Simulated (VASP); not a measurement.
# AlN (F-43m) in VASP: vibrations by perturbation theory with PBE

Aim: the vibrations by perturbation theory of AlN with PBE.

All numbers are computed with VASP 6.6.1; they aren't measurements. Logs are shortened: lines on timing, memory, paths and dates and some standing lists are left out, and cuts for length are marked.

### Step 1. The cell of the first run

The structure is cubic, space group F-43m (No. 216). Conventional cell: a = 4.368 Å, b = 4.368 Å, c = 4.368 Å, α = 90.00°, β = 90.00°, γ = 90.00°. Within 2.5 Å of Al (site symmetry -43m) lie 4 N at 1.89 Å. Within 2.5 Å of N (site symmetry -43m) lie 4 Al at 1.89 Å.

### Step 2. Vibrations by perturbation theory, PBE

INCAR

```
SYSTEM = AlN
ALGO = Normal
EDIFF = 1E-8
ENCUT = 600
GGA = PE
GGA_COMPAT = .FALSE.
IBRION = 8
ISIF = 2
ISMEAR = 1
LASPH = .TRUE.
LCHARG = .FALSE.
LREAL = .FALSE.
LWAVE = .FALSE.
NBANDS = 11
NELM = 120
NSW = 1
PREC = Accurate
SIGMA = 0.15
```

KPOINTS

```
k-points
0
G
  8 8 8
  0 0 0
```

POSCAR

```
AlN
1.0
    0.0000000000      2.1839940000      2.1839940000
    2.1839940000      0.0000000000      2.1839940000
    2.1839940000      2.1839940000      0.0000000000
Al N
1 1
Direct
    0.0000000000      0.0000000000      0.0000000000
    0.7500000000      0.7500000000      0.7500000000
```

Potentials or basis: VASP PAW PBE potentials, release 64 (Al, N).

Command:

```bash
cat potpaw_PBE.64/Al/POTCAR potpaw_PBE.64/N/POTCAR > POTCAR
mpirun -np 1 vasp_std > vasp.out
```

OUTCAR:

```text
SYSTEM = AlN
   EDIFF = 1E-8
   ENCUT = 600
   GGA = PE
   IBRION = 8
   ISIF = 2
   ISMEAR = 1
   LASPH = .TRUE.
   LREAL = .FALSE.
   NELM = 120
   NSW = 1
   PREC = Accurate

 ion  position               nearest neighbor table
   1  0.000  0.000  0.000-   2 1.89   2 1.89   2 1.89   2 1.89
   2  0.750  0.750  0.750-   1 1.89   1 1.89   1 1.89   1 1.89

  LATTYP: Found a face centered cubic cell.
 ALAT       =     4.3679880000

  Lattice vectors:

 A1 = (   0.0000000000,   2.1839940000,   2.1839940000)
 A2 = (   2.1839940000,   0.0000000000,   2.1839940000)
 A3 = (   2.1839940000,   2.1839940000,   0.0000000000)

Analysis of symmetry for initial positions (statically):
=====================================================================
 Subroutine PRICEL returns:
 Original cell was already a primitive cell.

 Routine SETGRP: Setting up the symmetry group for a
 face centered cubic supercell.

 Subroutine GETGRP returns: Found 24 space group operations
 (whereof 24 operations were pure point group operations)
 out of a pool of 48 trial point group operations.

The static configuration has the point symmetry T_d .

Analysis of symmetry for dynamics (positions and initial velocities):
=====================================================================
 Subroutine PRICEL returns:
 Original cell was already a primitive cell.

 Routine SETGRP: Setting up the symmetry group for a
 face centered cubic supercell.

 Subroutine GETGRP returns: Found 24 space group operations
 (whereof 24 operations were pure point group operations)
 out of a pool of 48 trial point group operations.

The dynamic configuration has the point symmetry T_d .

 Subroutine INISYM returns: Found 24 space group operations
 (whereof 24 operations are pure point group operations),
 and found     1 'primitive' translations

----------------------------------------------------------------------------------------

                                     Primitive cell

  volume of cell :      20.8346

  direct lattice vectors                    reciprocal lattice vectors
     0.000000000  2.183994000  2.183994000    -0.228938358  0.228938358  0.228938358
     2.183994000  0.000000000  2.183994000     0.228938358 -0.228938358  0.228938358
     2.183994000  2.183994000  0.000000000     0.228938358  0.228938358 -0.228938358

  length of vectors
     3.088633935  3.088633935  3.088633935     0.396532868  0.396532868  0.396532868

  position of ions in fractional coordinates (direct lattice)
     0.000000000  0.000000000  0.000000000
     0.750000000  0.750000000  0.750000000

  ion indices of the primitive-cell ions
   primitive index   ion index
                 1           1
                 2           2

----------------------------------------------------------------------------------------

 KPOINTS: k-points

Automatic generation of k-mesh.
 Grid dimensions read from file:
 generate k-points for:    8    8    8

 Generating k-lattice:

  Cartesian coordinates                     Fractional coordinates (reciprocal lattice)
    -0.028617295  0.028617295  0.028617295     0.125000000  0.000000000  0.000000000
     0.028617295 -0.028617295  0.028617295     0.000000000  0.125000000  0.000000000
     0.028617295  0.028617295 -0.028617295     0.000000000  0.000000000  0.125000000

  Length of vectors
     0.049566608  0.049566608  0.049566608

  Shift w.r.t. Gamma in fractional coordinates (k-lattice)
     0.000000000  0.000000000  0.000000000

 Subroutine IBZKPT returns following result:
[... 82 lines left out ...]
  energy-cutoff  :      600.00
  volume of cell :       20.83
 maximum number of plane-waves:       725
 NGX is ok and might be reduce to    28

--------------------------------------- Ionic step        1  -------------------------------------------

 number of electron       7.9999999 magnetization

 Free energy of the ion-electron system (eV)
  ---------------------------------------------------
  ext. energy  EPLUGINS =         0.00000000
  ---------------------------------------------------
  free energy    TOTEN  =       -14.84133634 eV

  energy without entropy =      -14.84218036  energy(sigma->0) =      -14.84161768

 E-fermi :   6.0403     XC(G=0): -10.9338

 val. band max:        5.9695871203   @ k =   0.0000   0.0000   0.0000
 cond. band min:       9.2878949974   @ k =   0.5000   0.5000   0.0000
 fundamental gap:      3.3183078771
 Fermi energy:         6.0402757576

 k-point     1 :       0.0000    0.0000    0.0000
  band No.  band energies     occupation
      1      -9.0118      2.00000
      2       5.9696      1.70781
      3       5.9696      1.70781
      4       5.9696      1.70781
      5      10.1659      0.00000
      6      18.5302      0.00000
      7      18.5302      0.00000
      8      18.5302      0.00000
      9      23.6585      0.00000
     10      23.6585      0.00000
     11      25.0603      0.00000
[... 309 lines left out ...]
 k-point    24 :      -0.3750    0.2500    0.1250
  band No.  band energies     occupation
      1      -6.6438      2.00000
      2       0.8298      2.00000
      3       3.7470      2.00000
      4       4.8533      2.00000
      5      13.0720      0.00000
      6      15.2248      0.00000
      7      18.1415      0.00000
      8      18.6560      0.00000
      9      23.1492      0.00000
     10      24.7434      0.00000
     11      28.0122      0.00000

 [... further k-points ...]

------------------------ aborting loop because EDIFF is reached ----------------------------------------

  FORCE on cell =-STRESS in cart. coord.  units (eV):
  Direction    XX          YY          ZZ          XY          YZ          ZX
  --------------------------------------------------------------------------------------
  -------------------------------------------------------------------------------------
  Total        0.5819919      0.5819919      0.5819919      0.0000000      0.0000000     -0.0000000
  in kB       44.7551720     44.7551720     44.7551720      0.0000000      0.0000000     -0.0000000
  external PRESSURE =      44.7551720 kB  Pullay stress =       0.0000000 kB

 VOLUME and BASIS-vectors are now :
 -----------------------------------------------------------------------------
  energy-cutoff  :      600.00
  volume of cell :       20.83
      direct lattice vectors                 reciprocal lattice vectors
     0.000000000  2.183994000  2.183994000    -0.228938358  0.228938358  0.228938358
     2.183994000  0.000000000  2.183994000     0.228938358 -0.228938358  0.228938358
     2.183994000  2.183994000  0.000000000     0.228938358  0.228938358 -0.228938358

 POSITION                                       TOTAL-FORCE (eV/Angst)
 -----------------------------------------------------------------------------------
      0.00000      0.00000      0.00000         0.000000      0.000000      0.000000
      3.27599      3.27599      3.27599        -0.000000     -0.000000     -0.000000
 -----------------------------------------------------------------------------------
    total drift:                               -0.000000     -0.000000     -0.000000

  FREE ENERGIE OF THE ION-ELECTRON SYSTEM (eV)
  ---------------------------------------------------
  free  energy   TOTEN  =       -14.8413363390 eV

  energy  without entropy=      -14.8421803632  energy(sigma->0) =      -14.84161768

[... ionic steps 2 to 3 ...]

--------------------------------------- Ionic step        4  -------------------------------------------

------------------------ aborting loop because EDIFF is reached ----------------------------------------

[... ionic steps 5 to 6 ...]

--------------------------------------- Ionic step        7  -------------------------------------------

 Free energy of the ion-electron system (eV)
  ---------------------------------------------------
  ---------------------------------------------------
  free energy    TOTEN  =        -0.23859477 eV

  energy without entropy =       -0.23859477

------------------------ aborting loop because EDIFF is reached ----------------------------------------

 INTERNAL STRAIN TENSOR  FOR ION    2  DIRECTION 1   (eV/Angst):
 -----------------------------------------------------------------------------
    -0.00366  0.00000  0.00000
     0.00000  0.00226  9.74945
     0.00000  9.74945  0.00226

 INTERNAL STRAIN TENSOR FOR ION    2 for displacements in x,y,z  (eV/Angst):
          X           Y           Z          XY          YZ          ZX
  --------------------------------------------------------------------------------
  x    -0.00000    -0.00000    -0.00000     0.00000     9.74945     0.00000
  y    -0.00000    -0.00000    -0.00000     0.00000     0.00000     9.74945
  z    -0.00000    -0.00000    -0.00000     9.74945     0.00000     0.00000

 SECOND DERIVATIVES (NOT SYMMETRIZED)
 ------------------------------------
               1X          1Y          1Z          2X          2Y          2Z
  1X   -14.191464    0.000000    0.000000   14.191464    0.000000    0.000000
  1Y     0.000000  -14.191464    0.000000    0.000000   14.191464    0.000000
  1Z     0.000000    0.000000  -14.191464    0.000000    0.000000   14.191464
  2X    14.186024    0.000000    0.000000  -14.186024    0.000000    0.000000
  2Y     0.000000   14.186024    0.000000    0.000000  -14.186024    0.000000
  2Z     0.000000    0.000000   14.186024    0.000000    0.000000  -14.186024

 Eigenvectors and eigenvalues of the dynamical matrix
 ----------------------------------------------------

   1 f  =   19.395347 THz   121.864558 2PiTHz  646.959131 cm-1    80.212673 meV
             X         Y         Z           dx          dy          dz
      0.000000  0.000000  0.000000     0.000000    0.584572    0.000000
      3.275991  3.275991  3.275991     0.000000   -0.811342    0.000000
[... 21 lines left out ...]
   6 f/i=    0.001764 THz     0.011081 2PiTHz    0.058825 cm-1     0.007293 meV
             X         Y         Z           dx          dy          dz
      0.000000  0.000000  0.000000     0.000000    0.000000    0.811342
      3.275991  3.275991  3.275991     0.000000    0.000000    0.584572

--------------------------------------------------------------------------------------------------------

 ELASTIC MODULI CONTR FROM IONIC RELAXATION (kBar)
 Direction    XX          YY          ZZ          XY          YZ          ZX
 --------------------------------------------------------------------------------
 XX          -0.0000     -0.0000     -0.0000      0.0000      0.0000      0.0000
 YY          -0.0000     -0.0000     -0.0000      0.0000      0.0000      0.0000
 ZZ          -0.0000     -0.0000     -0.0000      0.0000      0.0000      0.0000
 XY           0.0000      0.0000      0.0000   -485.6961      0.0000      0.0000
 YZ           0.0000      0.0000      0.0000      0.0000   -485.6961      0.0000
 ZX           0.0000      0.0000      0.0000      0.0000      0.0000   -485.6961
 --------------------------------------------------------------------------------
```

It took 94 s on 1 thread of Intel Xeon 8481C, shared host; peak memory 0.21 GiB.

What came out:

| Item | Value |
| --- | --- |
| Highest phonon frequency at Γ, LO-TO splitting left out | 647 cm⁻¹ |

Phonon frequencies in cm⁻¹ (negative: imaginary):
| q point | frequencies |
| --- | --- |
| (0.000, 0.000, 0.000) | 0 0 0 647 647 647 |

Caveat: the cell stands under pressure or tension, which shifts response properties.
